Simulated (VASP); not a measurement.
# LaI2 in VASP: a series of runs

The runs below take LaI2 through single point, with r2SCAN.

All numbers are computed with VASP 6.6.1; they aren't measurements. Logs are shortened: lines on timing, memory, paths and dates and some standing lists are left out, and cuts for length are marked.

## 1. The cell of the first run

The cell holds a slab with vacuum, 3 atoms: a = 4.125 Å, b = 4.125 Å, c = 20.162 Å, α = 90.00°, β = 90.00°, γ = 120.00°.

## 2. Single point, r2SCAN (plane stretched by 0.95)

File POSCAR:

```
LaI2
1.0
    4.1252876164      0.0000000000      0.0000000000
   -2.0626438082      3.5726038737      0.0000000000
    0.0000000000      0.0000000000     20.1621000000
La I
1 2
Direct
    0.0000000000      0.0000000000      0.5000000000
    0.3333333333      0.6666666667      0.6032160927
    0.3333333333      0.6666666667      0.3967839073
```

File INCAR.step1:

```
  PREC = Accurate
  ENCUT = 440
  ISMEAR = -1
  SIGMA = 0.03
  LREAL = False
  LASPH = True
  NELM = 200
  LDIPOL = True
  IDIPOL = 3
  DIPOL = 0.5 0.5 0.500
  NBANDS = 20
  GGA = PE
  ALGO = Normal
  EDIFF = 1E-5
  LWAVE = True
  LCHARG = False
  GGA_COMPAT = False
  LMAXMIX = 6
  NELMDL = -8
```

File INCAR.step2:

```
  PREC = Accurate
  ENCUT = 440
  EDIFF = 1E-6
  ISMEAR = -1
  SIGMA = 0.03
  LREAL = False
  LASPH = True
  NELM = 200
  ALGO = Normal
  ISIF = 2
  LWAVE = False
  LCHARG = False
  LDIPOL = True
  IDIPOL = 3
  DIPOL = 0.5 0.5 0.500
  METAGGA = R2SCAN
  LMIXTAU = True
  NBANDS = 20
  ISTART = 1
  GGA_COMPAT = False
  LMAXMIX = 6
```

File KPOINTS:

```
regular mesh
0
Gamma
  12 12 1
```

Potentials or basis: VASP PAW PBE potentials, release 64 (La, I).

On the command line:

```bash
$ cat potpaw_PBE.64/La/POTCAR potpaw_PBE.64/I/POTCAR > POTCAR
$ cp INCAR.step1 INCAR
$ mpirun -np 1 vasp_std > vasp.out
$ cp INCAR.step2 INCAR
$ mpirun -np 1 vasp_std > vasp.out
```

OUTCAR:

```text
PREC = Accurate
   ENCUT = 440
   EDIFF = 1E-6
   ISMEAR = -1
   LREAL = False
   LASPH = True
   NELM = 200
   ISIF = 2
   METAGGA = R2SCAN
   ISTART = 1

 ion  position               nearest neighbor table
   1  0.000  0.000  0.500-   2 3.16   3 3.16   2 3.16   3 3.16   2 3.16   3 3.16
   2  0.333  0.667  0.603-   1 3.16   1 3.16   1 3.16
   3  0.333  0.667  0.397-   1 3.16   1 3.16   1 3.16

  LATTYP: Found a hexagonal cell.
 ALAT       =     4.1252876164
 C/A-ratio  =     4.8874410404

  Lattice vectors:

 A1 = (   4.1252876164,   0.0000000000,   0.0000000000)
 A2 = (  -2.0626438082,   3.5726038737,   0.0000000000)
 A3 = (   0.0000000000,   0.0000000000,  20.1621000000)

Analysis of symmetry for initial positions (statically):
=====================================================================
 Subroutine PRICEL returns:
 Original cell was already a primitive cell.

 Routine SETGRP: Setting up the symmetry group for a
 hexagonal supercell.

 Subroutine GETGRP returns: Found 12 space group operations
 (whereof 12 operations were pure point group operations)
 out of a pool of 24 trial point group operations.

The static configuration has the point symmetry D_3h.

Analysis of symmetry for dynamics (positions and initial velocities):
=====================================================================
 Subroutine PRICEL returns:
 Original cell was already a primitive cell.

 Routine SETGRP: Setting up the symmetry group for a
 hexagonal supercell.

 Subroutine GETGRP returns: Found 12 space group operations
 (whereof 12 operations were pure point group operations)
 out of a pool of 24 trial point group operations.

The dynamic configuration has the point symmetry D_3h.

 Subroutine INISYM returns: Found 12 space group operations
 (whereof 12 operations are pure point group operations),
 and found     1 'primitive' translations

----------------------------------------------------------------------------------------

                                     Primitive cell

  volume of cell :     297.1494

  direct lattice vectors                    reciprocal lattice vectors
     4.125287616  0.000000000  0.000000000     0.242407341  0.139953943  0.000000000
    -2.062643808  3.572603874  0.000000000     0.000000000  0.279907887  0.000000000
     0.000000000  0.000000000 20.162100000     0.000000000  0.000000000  0.049598008

  length of vectors
[... 82 lines left out ...]
   IBRION =     -1    ionic relax: 0-MD 1-quasi-New 2-CG
   NFREE  =      0    steps in history (QN), initial steepest desc. (CG)
   ISIF   =      2    stress and relaxation
   ISYM   =      2    0-nonsym 1-usesym 2-fastsym
   POTIM  = 0.5000    time-step for ionic-motion
   TEBEG  =    0.0;   TEEND  =   0.0 temperature during run
   PSTRESS=    0.0 pullay stress
   NELECT =      25.0000    total number of electrons
   NUPDOWN=      -1.0000    fix difference up-down
   EMIN   =  10.00;   EMAX   =-10.00  energy-range for DOS
   EFERMI =   0.00;   METHOD = LEGACY
   ISMEAR =    -1;   SIGMA  =   0.03  broadening in eV -4-tet -1-fermi 0-gaus
   EFERMI_NEDOS =   21; number of points for ismear=-14 and -15
   IALGO  =     38    algorithm
   IMIX   =      4    mixing-type and parameters
     AMIX     =   0.40;   BMIX     =  1.00
     AMIX_MAG =   1.60;   BMIX_MAG =  1.00
  volume/ion in A,a.u.               =      99.05       668.42
  Fermi-wavevector in a.u.,A,eV,Ry     =   0.717348  1.355591  7.001396  0.514588
  Thomas-Fermi vector in A             =   1.806005
   LORBIT       =      0    0 simple, 1 ext, 2 COOP (PROOUT), +10 PAW based schemes
   METAGGA = R2SCAN    functional components
   LHFCALC =     F    Hartree Fock is set to
   AEXX    =    0.0000 exact exchange contribution
   IVDW    =     0    specifies the selected vdW correction
   LEPSILON=     F    determine dielectric tensor
   LRPA    =     F    only Hartree local field effects (RPA)
 non-spin polarized calculation
  energy-cutoff  :      440.00
  volume of cell :      297.15
 maximum number of plane-waves:      6263
   NGX = 15   NGY = 15   NGZ = 69

 dipolmoment           0.000000      0.000000      0.000000 electrons x Angstroem

 number of electron      24.9999998 magnetization

 dipolmoment           0.000000      0.000000     -0.000000 electrons x Angstroem

 Free energy of the ion-electron system (eV)
  ---------------------------------------------------
  ext. energy  EPLUGINS =         0.00000000
  ---------------------------------------------------
  free energy    TOTEN  =       -83.42865231 eV

  energy without entropy =      -83.41591216  energy(sigma->0) =      -83.42228223

 E-fermi :   0.0011     XC(G=0):  -3.7380

 val. band max:       -0.0206091567   @ k =   0.2500   0.1667   0.0000
 cond. band min:       0.0352401223   @ k =   0.1667   0.0833   0.0000
 fundamental gap:      0.0558492790
 Fermi energy:         0.0011473804

 k-point     1 :       0.0000    0.0000    0.0000
  band No.  band energies     occupation
      1     -34.5491      2.00000
      2     -18.3429      2.00000
      3     -17.6585      2.00000
      4     -17.6585      2.00000
      5     -14.7111      2.00000
      6     -13.9366      2.00000
[... 426 lines left out ...]
     19       1.9991      0.00000
     20       2.1655      0.00000

------------------------ aborting loop because EDIFF is reached ----------------------------------------

 vacuum level on the upper side and lower side of the slab       (xc-potential included)        -0.018        -0.018

  FORCE on cell =-STRESS in cart. coord.  units (eV):
  Direction    XX          YY          ZZ          XY          YZ          ZX
  --------------------------------------------------------------------------------------
  -------------------------------------------------------------------------------------
  Total        3.1587237      3.1587237      2.3137594     -0.0000000      0.0000000      0.0000000
  in kB       17.0312828     17.0312828     12.4753837     -0.0000000      0.0000000      0.0000000
  external PRESSURE =      15.5126498 kB  Pullay stress =       0.0000000 kB

 VOLUME and BASIS-vectors are now :
 -----------------------------------------------------------------------------
  energy-cutoff  :      440.00
  volume of cell :      297.15
      direct lattice vectors                 reciprocal lattice vectors
     4.125287616  0.000000000  0.000000000     0.242407341  0.139953943  0.000000000
    -2.062643808  3.572603874  0.000000000     0.000000000  0.279907887  0.000000000
     0.000000000  0.000000000 20.162100000     0.000000000  0.000000000  0.049598008

 POSITION                                       TOTAL-FORCE (eV/Angst)
 -----------------------------------------------------------------------------------
      0.00000      0.00000     10.08105         0.000000     -0.000000      0.000000
     -0.00000      2.38174     12.16210        -0.000000     -0.000000      0.557414
     -0.00000      2.38174      8.00000         0.000000      0.000000     -0.557414
 -----------------------------------------------------------------------------------
    total drift:                               -0.000001      0.000000      0.000000

  FREE ENERGIE OF THE ION-ELECTRON SYSTEM (eV)
  ---------------------------------------------------
  free  energy   TOTEN  =       -83.4286523083 eV

  energy  without entropy=      -83.4159121597  energy(sigma->0) =      -83.42228223

 vacuum level on the upper side and lower side of the slab         3.897         3.897
```

OUTCAR.step1:

```text
PREC = Accurate
   ENCUT = 440
   ISMEAR = -1
   LREAL = False
   LASPH = True
   NELM = 200
   GGA = PE
   EDIFF = 1E-5
   NELMDL = -8
[... 657 lines left out ...]
     -0.00000      2.38174     12.16210         0.000000      0.000000      0.531573
     -0.00000      2.38174      8.00000         0.000000      0.000000     -0.531573
 -----------------------------------------------------------------------------------
    total drift:                                0.000000     -0.000000     -0.000000

  FREE ENERGIE OF THE ION-ELECTRON SYSTEM (eV)
  ---------------------------------------------------
  free  energy   TOTEN  =       -11.9561943261 eV

  energy  without entropy=      -11.9430851053  energy(sigma->0) =      -11.94963972

 vacuum level on the upper side and lower side of the slab         3.653         3.653
```

OSZICAR.step1:

```text
N       E                     dE             d eps       ncg     rms          rms(c)
DAV:   1     0.251246623574E+03    0.25125E+03   -0.76849E+03   760   0.896E+02
DAV:   2     0.351304343327E+02   -0.21612E+03   -0.20730E+03  1272   0.214E+02
DAV:   3    -0.919394392054E+01   -0.44324E+02   -0.43305E+02   856   0.125E+02
[... 15 lines left out ...]
DAV:  19    -0.119561400807E+02   -0.50557E-04   -0.76103E-06   744   0.184E-02    0.670E-03
DAV:  20    -0.119561581760E+02   -0.18095E-04   -0.23486E-06   576   0.109E-02    0.484E-03
DAV:  21    -0.119561707033E+02   -0.12527E-04   -0.16807E-06   560   0.957E-03    0.142E-03
DAV:  22    -0.119561886294E+02   -0.17926E-04   -0.90327E-07   460   0.590E-03    0.302E-03
DAV:  23    -0.119561943261E+02   -0.56966E-05   -0.34722E-07   380   0.613E-03
   1 F= -.11956194E+02 E0= -.11949640E+02  d E =-.131092E-01
```

Wall time 20 min (1 thread of Intel Xeon 8259CL, shared host); peak memory 0.43 GiB.

Results:

```
Free energy            : -83.4287 eV
Largest force          : 0.557 eV/Å
Band gap on the k mesh : zero (an odd number of electrons rules out a gap without spin polarisation)
```

Forces in eV/Å, atoms in the order of the input:
```
La   0.000  0.000  0.000
I    0.000  0.000  0.557
I    0.000  0.000 -0.557
```

Caveat: the cell differs from its parent crystal (plane stretched by 0.95); the PAW data sets were made with another functional, which shifts forces and pressure a little; spin-orbit coupling is left out, which moves the levels of the heavy elements; an odd number of electrons without spin polarisation forces a metal; a magnetic or distorted state may lie lower.

## 3. Single point, r2SCAN (plane stretched by 0.97)

File POSCAR:

```
LaI2
1.0
    4.2121357767      0.0000000000      0.0000000000
   -2.1060678884      3.6478165868      0.0000000000
    0.0000000000      0.0000000000     20.1621000000
La I
1 2
Direct
    0.0000000000      0.0000000000      0.5000000000
    0.3333333333      0.6666666667      0.6032160927
    0.3333333333      0.6666666667      0.3967839073
```

File INCAR.step1:

```
  ALGO = Normal
  DIPOL = 0.5 0.5 0.500
  EDIFF = 1E-5
  ENCUT = 440
  GGA = PE
  GGA_COMPAT = False
  IDIPOL = 3
  ISMEAR = -1
  LASPH = True
  LCHARG = False
  LDIPOL = True
  LMAXMIX = 6
  LREAL = False
  LWAVE = True
  NBANDS = 20
  NELM = 200
  NELMDL = -8
  PREC = Accurate
  SIGMA = 0.03
```

File INCAR.step2:

```
  ALGO = Normal
  DIPOL = 0.5 0.5 0.500
  EDIFF = 1E-6
  ENCUT = 440
  GGA_COMPAT = False
  IDIPOL = 3
  ISIF = 2
  ISMEAR = -1
  ISTART = 1
  LASPH = True
  LCHARG = False
  LDIPOL = True
  LMAXMIX = 6
  LMIXTAU = True
  LREAL = False
  LWAVE = False
  METAGGA = R2SCAN
  NBANDS = 20
  NELM = 200
  PREC = Accurate
  SIGMA = 0.03
```

File KPOINTS:

```
k-points
0
Gamma
  12 12 1
```

Potentials or basis: VASP PAW PBE potentials, release 64 (La, I).

On the command line:

```bash
$ cat potpaw_PBE.64/La/POTCAR potpaw_PBE.64/I/POTCAR > POTCAR
$ cp INCAR.step1 INCAR
$ mpirun -np 1 vasp_std > vasp.out
$ cp INCAR.step2 INCAR
$ mpirun -np 1 vasp_std > vasp.out
```

Run time: 17 min. Hardware: 1 thread of Intel Xeon 8259CL, shared host; peak memory 0.45 GiB.

Results (log left out):

```yaml
Free_energy: -83.5315 eV
Largest_force: 0.310 eV/Å
Band_gap_on_the_k_mesh: zero (an odd number of electrons rules out a gap without spin polarisation)
```

Forces on the atoms (eV/Å):
```
La   0.000  0.000  0.000
I    0.000  0.000  0.310
I    0.000  0.000 -0.310
```

Levels at points of the mesh, in eV from the Fermi level:
```csv
k point,band 8,band 9,band 10,band 11,band 12,band 13,band 14,band 15,band 16,band 17
"(0.00, 0.00, 0.00)",-3.73,-3.35,-3.35,-3.24,-3.24,0.32,1.09,1.48,1.48,1.69
"(0.50, 0.00, 0.00)",-4.95,-4.45,-3.96,-3.80,-3.37,-0.16,1.35,1.46,1.51,1.74
```

Caveat: the cell differs from its parent crystal (plane stretched by 0.97); the PAW data sets were made with another functional, which shifts forces and pressure a little; spin-orbit coupling is left out, which moves the levels of the heavy elements; an odd number of electrons without spin polarisation forces a metal; a magnetic or distorted state may lie lower.

The gap in the log of VASP goes by the Fermi energy; the results here count the filled bands.